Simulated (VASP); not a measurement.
The system is Hg.

```
Hg
1.0
     2.12432   -2.67258    0.00000
     2.12432    2.67258    0.00000
    -2.11513    0.00000    2.89220
Hg
1
Direct
  0.00000 0.00000 0.00000
```

Base run:

- Program: VASP 6.6.1
- Functional: LDA
- Potentials or basis: VASP PAW LDA potentials, release 64 (Hg)
- Cutoff: 500 eV
- k mesh: 9 × 9 × 9
- Occupations: gaussian, width 0.05 eV
- Spin: no spin polarisation

Its results: band gap on the k mesh zero (bands 6 and 7 overlap by 0.61 eV); pressure -4.6 GPa.

Problem. The run is repeated on the same cell with these changes: functional from LDA to PBEsol; potentials or basis from VASP PAW LDA potentials, release 64 (Hg) to VASP PAW PBE potentials, release 64 (Hg). What comes out?

Solution. Band gap on the k mesh zero (bands 6 and 7 overlap by 0.60 eV); pressure -3.1 GPa.

Caveats: the cell stands under tension; spin-orbit coupling is left out, which moves the levels of the heavy elements; the PAW data sets were made with another functional, which shifts forces and pressure a little (at least some runs).

Wall times: LDA single point, 42 s on one MPI rank of Intel Xeon (Emerald Rapids); PBEsol single point, 48 s on one MPI rank of Intel Xeon 8481C. Launch command: `mpirun -np 1 vasp_std > vasp.out`. The times give a sense of scale, and aren't a controlled comparison. The hosts were shared with other jobs, which can slow a run.
